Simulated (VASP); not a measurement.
# SiC (P6_3mc) in VASP: elastic constants with LDA

Aim: the elastic constants of SiC with LDA.

Program: VASP 6.6.1. These are calculated values, not measurements. Logs are shortened: lines on timing, memory, paths and dates and some standing lists are left out, and cuts for length are marked.

**1. The cell of the first run**

Symmetry: P6_3mc, No. 186, hexagonal system. Conventional cell: a = 3.027 Å, b = 3.027 Å, c = 4.967 Å, α = 90.00°, β = 90.00°, γ = 120.00°. Within 2.5 Å of Si (site symmetry 3m) lie 4 C at 1.85 to 1.87 Å. Within 2.5 Å of C (site symmetry 3m) lie 4 Si at 1.85 to 1.87 Å.

**2. Elastic constants, LDA**

File INCAR:

```
PREC = Accurate ; ENCUT = 600
EDIFF = 1E-8 ; ISMEAR = 0
SIGMA = 0.01 ; LREAL = F
LASPH = T ; NELM = 80
ALGO = Normal ; ISIF = 3
LWAVE = F ; LCHARG = F
NBANDS = 16 ; IBRION = 6
NFREE = 2 ; POTIM = 0.015
NSW = 1
```

File KPOINTS:

```
Automatic mesh
0
Gamma
  12 12 6
```

File POSCAR:

```
SiC
1.0
    3.0274558978      0.0000000000      0.0000000000
   -1.5137279489      2.6218537163      0.0000000000
    0.0000000000      0.0000000000      4.9672733857
Si C
2 2
Direct
    0.3333333333      0.6666666667      0.0046102467
    0.6666666667      0.3333333333      0.5046102467
    0.3333333333      0.6666666667      0.3803897533
    0.6666666667      0.3333333333      0.8803897533
```

Potentials or basis: VASP PAW LDA potentials, release 64 (Si, C).

Started as:

```bash
$ cat potpaw_LDA.64/Si/POTCAR potpaw_LDA.64/C/POTCAR > POTCAR
$ mpirun -np 1 vasp_std > vasp.out
```

OUTCAR:

```text
PREC = Accurate
   ENCUT = 600
   EDIFF = 1E-8
   ISMEAR = 0
   LREAL = F
   LASPH = T
   NELM = 80
   ISIF = 3
   IBRION = 6
   NFREE = 2
   POTIM = 0.015
   NSW = 1

 ion  position               nearest neighbor table
   1  0.333  0.667  0.005-   4 1.85   4 1.85   4 1.85   3 1.87   2 3.04   2 3.04   2 3.04   2 3.04
                             2 3.04   2 3.04
   2  0.667  0.333  0.505-   3 1.85   3 1.85   3 1.85   4 1.87   1 3.04   1 3.04   1 3.04   1 3.04
                             1 3.04   1 3.04
   3  0.333  0.667  0.380-   2 1.85   2 1.85   2 1.85   1 1.87
   4  0.667  0.333  0.880-   1 1.85   1 1.85   1 1.85   2 1.87

  LATTYP: Found a hexagonal cell.
 ALAT       =     3.0274558978
 C/A-ratio  =     1.6407417823

  Lattice vectors:

 A1 = (   3.0274558978,   0.0000000000,   0.0000000000)
 A2 = (  -1.5137279489,   2.6218537163,   0.0000000000)
 A3 = (   0.0000000000,   0.0000000000,   4.9672733857)

Analysis of symmetry for initial positions (statically):
=====================================================================
 Subroutine PRICEL returns:
 Original cell was already a primitive cell.

 Routine SETGRP: Setting up the symmetry group for a
 hexagonal supercell.

 Subroutine GETGRP returns: Found 12 space group operations
 (whereof  6 operations were pure point group operations)
 out of a pool of 24 trial point group operations.

The static configuration has the point symmetry C_3v.
 The point group associated with its full space group is C_6v.

Analysis of symmetry for dynamics (positions and initial velocities):
=====================================================================
 Subroutine PRICEL returns:
 Original cell was already a primitive cell.

 Routine SETGRP: Setting up the symmetry group for a
 hexagonal supercell.

 Subroutine GETGRP returns: Found 12 space group operations
 (whereof  6 operations were pure point group operations)
 out of a pool of 24 trial point group operations.

The dynamic configuration has the point symmetry C_3v.
 The point group associated with its full space group is C_6v.

 Subroutine INISYM returns: Found 12 space group operations
 (whereof  6 operations are pure point group operations),
 and found     1 'primitive' translations

----------------------------------------------------------------------------------------

                                     Primitive cell

  volume of cell :      39.4280

  direct lattice vectors                    reciprocal lattice vectors
     3.027455898  0.000000000  0.000000000     0.330310344  0.190704766  0.000000000
    -1.513727949  2.621853716  0.000000000     0.000000000  0.381409532  0.000000000
     0.000000000  0.000000000  4.967273386     0.000000000  0.000000000  0.201317689

  length of vectors
     3.027455898  3.027455898  4.967273386     0.381409532  0.381409532  0.201317689

  position of ions in fractional coordinates (direct lattice)
     0.333333333  0.666666667  0.004610247
     0.666666667  0.333333333  0.504610247
     0.333333333  0.666666667  0.380389753
     0.666666667  0.333333333  0.880389753

  ion indices of the primitive-cell ions
   primitive index   ion index
                 1           1
[... 122 lines left out ...]
  free energy    TOTEN  =       -33.25224662 eV

  energy without entropy =      -33.25224662  energy(sigma->0) =      -33.25224662

------------------------ aborting loop because EDIFF is reached ----------------------------------------

  FORCE on cell =-STRESS in cart. coord.  units (eV):
  Direction    XX          YY          ZZ          XY          YZ          ZX
  --------------------------------------------------------------------------------------
  -------------------------------------------------------------------------------------
  Total        1.7874543      1.7874543      1.7936178      0.0000000      0.0000000      0.0000000
  in kB       72.6342024     72.6342024     72.8846613      0.0000000      0.0000000      0.0000000
  external PRESSURE =      72.7176887 kB  Pullay stress =       0.0000000 kB
[... 95 lines left out ...]
  FREE ENERGIE OF THE ION-ELECTRON SYSTEM (eV)
  ---------------------------------------------------
  free  energy   TOTEN  =       -33.2076110437 eV

  energy  without entropy=      -33.2076110437  energy(sigma->0) =      -33.20761104

[... ionic steps 4 to 18 ...]

--------------------------------------- Ionic step       19  -------------------------------------------

 number of electron      15.9999998 magnetization

------------------------ aborting loop because EDIFF is reached ----------------------------------------
[... 71 lines left out ...]
--------------------------------------- Ionic step       21  -------------------------------------------

 number of electron      15.9999998 magnetization

 Free energy of the ion-electron system (eV)
  ---------------------------------------------------
  ext. energy  EPLUGINS =         0.00000000
  ---------------------------------------------------
  free energy    TOTEN  =       -33.24920811 eV

  energy without entropy =      -33.24920811  energy(sigma->0) =      -33.24920811

 E-fermi :   8.9093     XC(G=0): -11.7562

 val. band max:        8.7926150376   @ k =   0.0000   0.0000   0.0000
 cond. band min:      10.8045155170   @ k =   0.3333   0.3333   0.0000
 fundamental gap:      2.0119004794
 Fermi energy:         8.9092985172

 k-point     1 :       0.0000    0.0000    0.0000
  band No.  band energies     occupation
      1      -7.0930      2.00000
      2      -3.2800      2.00000
      3      -0.2488      2.00000
      4       7.4469      2.00000
      5       7.4469      2.00000
      6       8.6125      2.00000
[... 433 lines left out ...]
      3       1.3058      2.00000
      4       2.9124      2.00000
      5       3.9667      2.00000
      6       5.8477      2.00000
[... 8 lines left out ...]
     15      20.4011      0.00000
     16      21.0959      0.00000

 [... further k-points ...]

------------------------ aborting loop because EDIFF is reached ----------------------------------------

  FORCE on cell =-STRESS in cart. coord.  units (eV):
  Direction    XX          YY          ZZ          XY          YZ          ZX
  --------------------------------------------------------------------------------------
  -------------------------------------------------------------------------------------
  Total        1.6949095      1.6949095      1.9858293     -0.0000000      0.0000000     -0.0000000
  in kB       68.8735932     68.8735932     80.6952846     -0.0000000      0.0000000     -0.0000000
  external PRESSURE =      72.8141570 kB  Pullay stress =       0.0000000 kB
[... 19 lines left out ...]
  FREE ENERGIE OF THE ION-ELECTRON SYSTEM (eV)
  ---------------------------------------------------
  free  energy   TOTEN  =       -33.2492081082 eV

  energy  without entropy=      -33.2492081082  energy(sigma->0) =      -33.24920811

 INTERNAL STRAIN TENSORS FROM STRAINED CELLS
 ============================================

 INTERNAL STRAIN TENSOR FOR ION    1 for displacements in x,y,z  (eV/Angst):
          X           Y           Z          XY          YZ          ZX
  --------------------------------------------------------------------------------
  x    -0.00000     0.00000     0.00000    -9.64033     0.00000    -7.04726
  y    -9.66485     9.69097     0.00000    -0.00004    -7.03901    -0.00005
  z    -6.29309    -6.30035    12.15624    -0.00074    -0.00338    -0.00005

 INTERNAL STRAIN TENSORS FROM DISPLACED ATOMS
 ============================================

 INTERNAL STRAIN TENSOR FOR ION    1 for displacements in x,y,z  (eV/Angst):
          X           Y           Z          XY          YZ          ZX
  --------------------------------------------------------------------------------
  x     0.00000     0.00000    -0.00000    -9.64681     0.00000    -7.04651
  y    -9.64681     9.64681     0.00000    -0.00000    -7.04651     0.00000
  z    -6.27396    -6.27396    12.09083     0.00000     0.00000     0.00000

 INTERNAL STRAIN TENSOR FOR ION    4 for displacements in x,y,z  (eV/Angst):
          X           Y           Z          XY          YZ          ZX
  --------------------------------------------------------------------------------
  x    -0.00000     0.00000     0.00000    11.37009     0.00000     7.04637
  y    11.37009   -11.37009     0.00000     0.00000     7.04637     0.00000
  z     6.27606     6.27606   -12.09652    -0.00000     0.00000     0.00000

 Eigenvectors and eigenvalues of the dynamical matrix
 ----------------------------------------------------

   1 f  =   26.088535 THz   163.919102 2PiTHz  870.219867 cm-1   107.893464 meV
             X         Y         Z           dx          dy          dz
     -0.000000  1.747902  0.022900     0.000000    0.000000   -0.018034
      1.513728  0.873951  2.506537     0.000000    0.000000    0.018034
     -0.000000  1.747902  1.889500    -0.000000   -0.000000    0.706877
      1.513728  0.873951  4.373137    -0.000000   -0.000000   -0.706877
[... 71 lines left out ...]
  12 f/i=    0.000972 THz     0.006109 2PiTHz    0.032433 cm-1     0.004021 meV
             X         Y         Z           dx          dy          dz
     -0.000000  1.747902  0.022900    -0.518513   -0.285216    0.000000
      1.513728  0.873951  2.506537    -0.518513   -0.285216    0.000000
     -0.000000  1.747902  1.889500    -0.339117   -0.186536    0.000000
      1.513728  0.873951  4.373137    -0.339117   -0.186536    0.000000

--------------------------------------------------------------------------------------------------------

 ELASTIC MODULI CONTR FROM IONIC RELAXATION (kBar)
 Direction    XX          YY          ZZ          XY          YZ          ZX
 --------------------------------------------------------------------------------
 XX        -657.0045    331.5447    313.6255     -0.0000     -0.0000     -0.0000
 YY         331.5447   -657.0045    313.6255      0.0000     -0.0000      0.0000
 ZZ         313.6255    313.6255   -604.4429      0.0000      0.0000      0.0000
 XY          -0.0000      0.0000      0.0000   -494.2746     -0.0000      0.0000
 YZ           0.0000     -0.0000      0.0000     -0.0000   -190.3834     -0.0000
 ZX          -0.0000      0.0000      0.0000     -0.0000     -0.0000   -190.3834
 --------------------------------------------------------------------------------

 TOTAL ELASTIC MODULI (kBar)
 Direction    XX          YY          ZZ          XY          YZ          ZX
 --------------------------------------------------------------------------------
 XX        5502.2893   1326.9458    709.2891     -0.0000     -0.0000     -0.0000
 YY        1326.9458   5502.2893    709.2891      0.0000     -0.0000      0.0000
 ZZ         709.2891    709.2891   5981.2362      0.0000      0.0000      0.0000
 XY          -0.0000      0.0000      0.0000   2087.6718     -0.0000      0.0000
 YZ           0.0000     -0.0000      0.0000     -0.0000   1571.3574     -0.0000
 ZX          -0.0000      0.0000      0.0000     -0.0000     -0.0000   1571.3574
 --------------------------------------------------------------------------------
```

Run time: 37 min. Hardware: 1 thread of AMD EPYC 7R13, shared host; peak memory 0.56 GiB.

What came out:

```
Voigt bulk modulus                                      : 257 GPa
Highest phonon frequency at Γ, LO-TO splitting left out : 870 cm⁻¹
```

Phonon frequencies in cm⁻¹ (negative: imaginary):
```tsv
q point	frequencies
(0.000, 0.000, 0.000)	0 0 0 257 257 614 797 798 798 828 828 870
```

Elastic tensor in Voigt notation (GPa, in the Cartesian axes of the cell as first typed):
```
558 140  78   0   0   0
140 558  78   0   0   0
 78  78 605   0   0   0
  0   0   0 157   0   0
  0   0   0   0 157   0
  0   0   0   0   0 209
```

Clamped-ion elastic tensor (GPa):
```
623 107  47   0   0   0
107 623  47   0   0   0
 47  47 666   0   0   0
  0   0   0 176   0   0
  0   0   0   0 176   0
  0   0   0   0   0 258
```

Note on the elastic constants: the cell is under a pressure of 7.3 GPa, the mean of the first three numbers on OUTCAR's first "in kB" line. VASP's IBRION = 6 tables leave the pressure out of the nine constants of the upper-left block (C11, C12, …, C33). This is a convention, and it matters only for a stressed cell: the moduli and the test of stability need the slopes of stress against strain, which include it. So 7.3 GPa was added to those nine, and the others, such as C44, are unchanged. That makes C11 558 GPa in place of 550, and the Voigt bulk modulus 257 GPa in place of 250. The table in the OUTCAR excerpt is as VASP printed it.

Caveat: the cell is under stress, which shifts elastic constants.
